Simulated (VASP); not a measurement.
# Al3B2W (P6/mmm) in VASP: further runs

The runs below take Al3B2W through single point, with PBE.

Program: VASP 6.6.1. These are calculated values, not measurements. Logs are shortened: lines on timing, memory, paths and dates and some standing lists are left out, and cuts for length are marked.

## Step 1: The cell of the first run

The structure is hexagonal, space group P6/mmm (No. 191). Conventional cell: a = 4.987 Å, b = 4.987 Å, c = 3.280 Å, α = 90.00°, β = 90.00°, γ = 120.00°. Al (site symmetry mmm) has 4 B at 2.18 Å and 4 Al at 2.49 Å within 2.9 Å. Within 2.9 Å of B (site symmetry -6m2) lie 6 Al at 2.18 Å and 3 W at 2.88 Å and 3 B at 2.88 Å. Within 3.8 Å of W (site symmetry 6/mmm) lie 6 B at 2.88 Å and 12 Al at 2.98 Å and 2 W at 3.28 Å.

## Step 2: Single point, PBE

File INCAR:

```
SYSTEM = Al3B2W
ALGO     = Normal         ! electronic algorithm
EDIFF    = 1E-6           ! SCF threshold, eV
ENCUT    = 500            ! plane-wave cutoff, eV
GGA      = PE             ! functional
GGA_COMPAT= .False.      
ISIF     = 2              ! what is computed and relaxed
ISMEAR   = 0              ! smearing method
LASPH    = .True.         ! aspherical terms in the spheres
LCHARG   = .False.        ! write CHGCAR
LREAL    = .False.        ! projectors in reciprocal space
LWAVE    = .False.        ! write WAVECAR
NBANDS   = 24             ! bands
NELM     = 120            ! most SCF steps
PREC     = Accurate       ! precision mode
SIGMA    = 0.2            ! smearing width, eV
```

File KPOINTS:

```
k-points
0
Gamma
  4 4 5
  0 0 0
```

File POSCAR:

```
Al3B2W
1.0
    4.9870709464      0.0000000027      0.0000000000
   -2.4935354755      4.3189301287      0.0000000000
    0.0000000000      0.0000000000      3.2799179377
Al B W
3 2 1
Direct
    0.0000000000      0.5000000000      0.0000000000
    0.5000000000      0.5000000000      0.0000000000
    0.5000000000      0.0000000000      0.0000000000
    0.6666666667      0.3333333333      0.5000000000
    0.3333333333      0.6666666667      0.5000000000
    0.0000000000      0.0000000000      0.5000000000
```

Potentials or basis: VASP PAW PBE potentials, release 64 (Al, B, W_sv).

Command:

```sh
cat potpaw_PBE.64/Al/POTCAR potpaw_PBE.64/B/POTCAR potpaw_PBE.64/W_sv/POTCAR > POTCAR
mpirun -np 1 vasp_std > vasp.out
```

OUTCAR:

```text
SYSTEM = Al3B2W
   EDIFF = 1E-6
   ENCUT = 500
   GGA = PE
   ISIF = 2
   ISMEAR = 0
   LASPH = .True.
   LREAL = .False.
   NELM = 120
   PREC = Accurate

 ion  position               nearest neighbor table
   1  0.000  0.500  0.000-   4 2.18   5 2.18   4 2.18   5 2.18   2 2.49   2 2.49   3 2.49   3 2.49
                             6 2.98   6 2.98   6 2.98   6 2.98
   2  0.500  0.500  0.000-   4 2.18   5 2.18   4 2.18   5 2.18   3 2.49   3 2.49   1 2.49   1 2.49
                             6 2.98   6 2.98   6 2.98   6 2.98
   3  0.500  0.000  0.000-   4 2.18   5 2.18   4 2.18   5 2.18   2 2.49   2 2.49   1 2.49   1 2.49
                             6 2.98   6 2.98   6 2.98   6 2.98
   4  0.667  0.333  0.500-   3 2.18   3 2.18   1 2.18   1 2.18   2 2.18   2 2.18
   5  0.333  0.667  0.500-   3 2.18   3 2.18   1 2.18   1 2.18   2 2.18   2 2.18
   6  0.000  0.000  0.500-   1 2.98   1 2.98   1 2.98   1 2.98   3 2.98   3 2.98   3 2.98   3 2.98
                             2 2.98   2 2.98   2 2.98   2 2.98

  LATTYP: Found a hexagonal cell.
 ALAT       =     4.9870709464
 C/A-ratio  =     0.6576842345

  Lattice vectors:

 A1 = (   4.9870709464,   0.0000000027,   0.0000000000)
 A2 = (  -2.4935354755,   4.3189301287,   0.0000000000)
 A3 = (   0.0000000000,   0.0000000000,   3.2799179377)

Analysis of symmetry for initial positions (statically):
=====================================================================
 Subroutine PRICEL returns:
 Original cell was already a primitive cell.

 Routine SETGRP: Setting up the symmetry group for a
 hexagonal supercell.

 Subroutine GETGRP returns: Found 24 space group operations
 (whereof 24 operations were pure point group operations)
 out of a pool of 24 trial point group operations.

The static configuration has the point symmetry D_6h.

Analysis of symmetry for dynamics (positions and initial velocities):
=====================================================================
 Subroutine PRICEL returns:
 Original cell was already a primitive cell.

 Routine SETGRP: Setting up the symmetry group for a
 hexagonal supercell.

 Subroutine GETGRP returns: Found 24 space group operations
 (whereof 24 operations were pure point group operations)
 out of a pool of 24 trial point group operations.

The dynamic configuration has the point symmetry D_6h.

 Subroutine INISYM returns: Found 24 space group operations
 (whereof 24 operations are pure point group operations),
 and found     1 'primitive' translations

----------------------------------------------------------------------------------------

                                     Primitive cell

  volume of cell :      70.6455

  direct lattice vectors                    reciprocal lattice vectors
     4.987070946  0.000000003  0.000000000     0.200518503  0.115769412  0.000000000
    -2.493535475  4.318930129  0.000000000    -0.000000000  0.231538823  0.000000000
     0.000000000  0.000000000  3.279917938     0.000000000  0.000000000  0.304885677

  length of vectors
     4.987070946  4.987070946  3.279917938     0.231538823  0.231538823  0.304885677

  position of ions in fractional coordinates (direct lattice)
     0.000000000  0.500000000  0.000000000
     0.500000000  0.500000000  0.000000000
     0.500000000  0.000000000  0.000000000
     0.666666667  0.333333333  0.500000000
     0.333333333  0.666666667  0.500000000
     0.000000000  0.000000000  0.500000000

  ion indices of the primitive-cell ions
   primitive index   ion index
                 1           1
                 2           2
                 3           3
                 4           4
                 5           5
                 6           6

----------------------------------------------------------------------------------------

 KPOINTS: k-points

Automatic generation of k-mesh.
 Grid dimensions read from file:
 generate k-points for:    4    4    5

 Generating k-lattice:

  Cartesian coordinates                     Fractional coordinates (reciprocal lattice)
     0.050129626  0.028942353  0.000000000     0.250000000  0.000000000  0.000000000
    -0.000000000  0.057884706  0.000000000     0.000000000  0.250000000  0.000000000
     0.000000000  0.000000000  0.060977135     0.000000000  0.000000000  0.200000000

  Length of vectors
     0.057884706  0.057884706  0.060977135

  Shift w.r.t. Gamma in fractional coordinates (k-lattice)
     0.000000000  0.000000000  0.000000000

 Subroutine IBZKPT returns following result:
 ===========================================

 Found     12 irreducible k-points:

 Following reciprocal coordinates:
            Coordinates               Weight
  0.000000  0.000000  0.000000      1.000000
  0.250000 -0.000000  0.000000      6.000000
  0.500000 -0.000000  0.000000      3.000000
  0.250000  0.250000  0.000000      6.000000
  0.000000  0.000000  0.200000      2.000000
  0.250000 -0.000000  0.200000     12.000000
  0.500000 -0.000000  0.200000      6.000000
  0.250000  0.250000  0.200000     12.000000
  0.000000  0.000000  0.400000      2.000000
  0.250000 -0.000000  0.400000     12.000000
  0.500000 -0.000000  0.400000      6.000000
  0.250000  0.250000  0.400000     12.000000
   k-points           NKPTS =     12   k-points in BZ     NKDIM =     12   number of bands    NBANDS=     24
   number of dos      NEDOS =    301   number of ions     NIONS =      6
   total plane-waves  NPLWV =  31104
   dimension x,y,z NGX =    36 NGY =   36 NGZ =   24
   dimension x,y,z NGXF=    72 NGYF=   72 NGZF=   48
   ions per type =               3   2   1
   NGX,Y,Z   is equivalent  to a cutoff of  12.00, 12.00, 12.16 a.u.
   NGXF,Y,Z  is equivalent  to a cutoff of  24.00, 24.00, 24.33 a.u.
 SYSTEM =  Al3B2W
   PREC   = accura    normal or accurate (medium, high low for compatibility)
   ISTART =      0    job   : 0-new  1-cont  2-samecut
   ICHARG =      2    charge: 1-file 2-atom 10-const
   ISPIN  =      1    spin polarized calculation?
   LNONCOLLINEAR =      F non collinear calculations
   LSORBIT =      F    spin-orbit coupling
   LASPH  =      T    aspherical Exc in radial PAW
   ENCUT  =  500.0 eV  36.75 Ry    6.06 a.u.   9.09  9.09  5.98*2*pi/ulx,y,z
   NELM   =    120;   NELMIN=  2; NELMDL= -5     # of ELM steps
   EDIFF  = 0.1E-05   stopping-criterion for ELM
   LREAL  =      F    real-space projection
   EDIFFG = 0.1E-04   stopping-criterion for IOM
   NSW    =      0    number of steps for IOM
   IBRION =     -1    ionic relax: 0-MD 1-quasi-New 2-CG
   NFREE  =      0    steps in history (QN), initial steepest desc. (CG)
   ISIF   =      2    stress and relaxation
   ISYM   =      2    0-nonsym 1-usesym 2-fastsym
   POTIM  = 0.5000    time-step for ionic-motion
   TEBEG  =    0.0;   TEEND  =   0.0 temperature during run
   PSTRESS=    0.0 pullay stress
   NELECT =      29.0000    total number of electrons
   NUPDOWN=      -1.0000    fix difference up-down
   EMIN   =  10.00;   EMAX   =-10.00  energy-range for DOS
   EFERMI =   0.00;   METHOD = LEGACY
   ISMEAR =     0;   SIGMA  =   0.20  broadening in eV -4-tet -1-fermi 0-gaus
   EFERMI_NEDOS =   21; number of points for ismear=-14 and -15
   IALGO  =     38    algorithm
   IMIX   =      4    mixing-type and parameters
     AMIX     =   0.40;   BMIX     =  1.00
     AMIX_MAG =   1.60;   BMIX_MAG =  1.00
  volume/ion in A,a.u.               =      11.77        79.46
  Fermi-wavevector in a.u.,A,eV,Ry     =   1.216688  2.299207 20.141112  1.480330
  Thomas-Fermi vector in A             =   2.352034
   LORBIT       =      0    0 simple, 1 ext, 2 COOP (PROOUT), +10 PAW based schemes
   GGA     = PE    functional components
   LHFCALC =     F    Hartree Fock is set to
   AEXX    =    0.0000 exact exchange contribution
   IVDW    =     0    specifies the selected vdW correction
   LEPSILON=     F    determine dielectric tensor
   LRPA    =     F    only Hartree local field effects (RPA)
 non-spin polarized calculation
 Gauss-broadening in eV      SIGMA  =   0.20
  energy-cutoff  :      500.00
  volume of cell :       70.65
 maximum number of plane-waves:      1824
   NGX = 19   NGY = 19   NGZ = 11

 number of electron      29.0000001 magnetization

 Free energy of the ion-electron system (eV)
  ---------------------------------------------------
  ext. energy  EPLUGINS =         0.00000000
  ---------------------------------------------------
  free energy    TOTEN  =       -34.84890287 eV

  energy without entropy =      -34.81127156  energy(sigma->0) =      -34.83008721

 E-fermi :   9.6475     XC(G=0): -11.7665

 val. band max:        9.5743301815   @ k =   0.0000   0.0000   0.4000
 cond. band min:       9.6907369514   @ k =   0.5000  -0.0000   0.0000
 fundamental gap:      0.1164067699
 Fermi energy:         9.6475190255

 k-point     1 :       0.0000    0.0000    0.0000
  band No.  band energies     occupation
      1     -64.7941      2.00000
      2     -29.0201      2.00000
      3     -29.0201      2.00000
      4     -28.6860      2.00000
      5      -3.5165      2.00000
      6       1.4483      2.00000
[... 16 lines left out ...]
     23      16.8301      0.00000
     24      16.8306      0.00000

 k-point     2 :       0.2500   -0.0000    0.0000
  band No.  band energies     occupation
      1     -64.7941      2.00000
      2     -29.0210      2.00000
      3     -29.0203      2.00000
      4     -28.6860      2.00000
      5      -3.0631      2.00000
      6       0.0375      2.00000
[... 16 lines left out ...]
     23      17.2345      0.00000
     24      17.3212      0.00000

 k-point     3 :       0.5000   -0.0000    0.0000
  band No.  band energies     occupation
      1     -64.7941      2.00000
      2     -29.0219      2.00000
      3     -29.0206      2.00000
      4     -28.6860      2.00000
      5      -2.1111      2.00000
      6      -1.3611      2.00000
[... 16 lines left out ...]
     23      15.9805      0.00000
     24      17.4454      0.00000

 k-point     4 :       0.2500    0.2500    0.0000
  band No.  band energies     occupation
      1     -64.7941      2.00000
      2     -29.0216      2.00000
      3     -29.0209      2.00000
      4     -28.6860      2.00000
      5      -2.2594      2.00000
      6      -1.0058      2.00000
[... 16 lines left out ...]
     23      15.4228      0.00000
     24      17.5031      0.00000

 k-point     5 :       0.0000    0.0000    0.2000
  band No.  band energies     occupation
      1     -64.7924      2.00000
      2     -29.0152      2.00000
      3     -29.0152      2.00000
      4     -28.7357      2.00000
      5      -2.9973      2.00000
      6       1.8509      2.00000
[... 16 lines left out ...]
     23      15.3672      0.00000
     24      18.2697      0.00000

 k-point     6 :       0.2500   -0.0000    0.2000
  band No.  band energies     occupation
      1     -64.7924      2.00000
      2     -29.0160      2.00000
      3     -29.0154      2.00000
      4     -28.7356      2.00000
      5      -2.5589      2.00000
      6       0.4846      2.00000
[... 16 lines left out ...]
     23      15.1191      0.00000
     24      15.4389      0.00000
[... 55 lines left out ...]
 k-point     9 :       0.0000    0.0000    0.4000
  band No.  band energies     occupation
      1     -64.7898      2.00000
      2     -29.0073      2.00000
      3     -29.0073      2.00000
      4     -28.8150      2.00000
      5      -1.4830      2.00000
      6       0.9678      2.00000
[... 16 lines left out ...]
     23      14.9210      0.00000
     24      18.4887      0.00000

 k-point    10 :       0.2500   -0.0000    0.4000
  band No.  band energies     occupation
      1     -64.7897      2.00000
      2     -29.0079      2.00000
      3     -29.0075      2.00000
      4     -28.8149      2.00000
      5      -1.0845      2.00000
      6       1.2694      2.00000
[... 16 lines left out ...]
     23      16.1283      0.00000
     24      17.1280      0.00000

 k-point    11 :       0.5000   -0.0000    0.4000
  band No.  band energies     occupation
      1     -64.7898      2.00000
      2     -29.0086      2.00000
      3     -29.0076      2.00000
      4     -28.8147      2.00000
      5      -0.3026      2.00000
      6       0.5635      2.00000
[... 16 lines left out ...]
     23      15.3552      0.00000
     24      16.6371      0.00000

 k-point    12 :       0.2500    0.2500    0.4000
  band No.  band energies     occupation
      1     -64.7898      2.00000
      2     -29.0083      2.00000
      3     -29.0079      2.00000
      4     -28.8147      2.00000
      5      -0.3866      2.00000
      6       0.7917      2.00000
[... 16 lines left out ...]
     23      16.4264      0.00000
     24      17.2080      0.00000

------------------------ aborting loop because EDIFF is reached ----------------------------------------

  FORCE on cell =-STRESS in cart. coord.  units (eV):
  Direction    XX          YY          ZZ          XY          YZ          ZX
  --------------------------------------------------------------------------------------
  -------------------------------------------------------------------------------------
  Total       -0.0794773     -0.0794773     -0.0297273     -0.0000000      0.0000000      0.0000000
  in kB       -1.8024729     -1.8024729     -0.6741884     -0.0000000      0.0000000      0.0000000
  external PRESSURE =      -1.4263781 kB  Pullay stress =       0.0000000 kB

 VOLUME and BASIS-vectors are now :
 -----------------------------------------------------------------------------
  energy-cutoff  :      500.00
  volume of cell :       70.65
      direct lattice vectors                 reciprocal lattice vectors
     4.987070946  0.000000003  0.000000000     0.200518503  0.115769412  0.000000000
    -2.493535475  4.318930129  0.000000000    -0.000000000  0.231538823  0.000000000
     0.000000000  0.000000000  3.279917938     0.000000000  0.000000000  0.304885677

 POSITION                                       TOTAL-FORCE (eV/Angst)
 -----------------------------------------------------------------------------------
     -1.24677      2.15947      0.00000        -0.000000      0.000000      0.000000
      1.24677      2.15947      0.00000        -0.000000      0.000000      0.000000
      2.49354      0.00000      0.00000        -0.000000      0.000000      0.000000
      2.49354      1.43964      1.63996         0.000000      0.000000      0.000000
     -0.00000      2.87929      1.63996        -0.000000     -0.000000     -0.000000
      0.00000      0.00000      1.63996        -0.000000      0.000000      0.000000
 -----------------------------------------------------------------------------------
    total drift:                                0.000000     -0.000000      0.000000

  FREE ENERGIE OF THE ION-ELECTRON SYSTEM (eV)
  ---------------------------------------------------
  free  energy   TOTEN  =       -34.8489028715 eV

  energy  without entropy=      -34.8112715577  energy(sigma->0) =      -34.83008721
```

Wall time 7.9 s (1 thread of Intel Xeon 6975P-C (Granite Rapids), shared host); peak memory 0.18 GiB.

Results:

| Property | Result |
| --- | --- |
| Free energy | -34.8489 eV |
| Pressure | -0.1 GPa |

Levels at points of the mesh, in eV from the Fermi level:
| k point | band 10 | band 11 | band 12 | band 13 | band 14 | band 15 | band 16 | band 17 | band 18 | band 19 |
| --- | --- | --- | --- | --- | --- | --- | --- | --- | --- | --- |
| (0.00, 0.00, 0.00) | -3.79 | -3.79 | -2.59 | -0.21 | 0.17 | 0.17 | 0.21 | 1.98 | 1.98 | 3.09 |
| (0.50, 0.00, 0.00) | -2.59 | -2.52 | -1.31 | -1.19 | -0.37 | 0.04 | 1.50 | 1.76 | 1.96 | 2.67 |

Caveat: the k points lie up to 0.38 Å⁻¹ apart; spin-orbit coupling is left out, which moves the levels of the heavy elements.

(Part 1 of 2 ends here.)
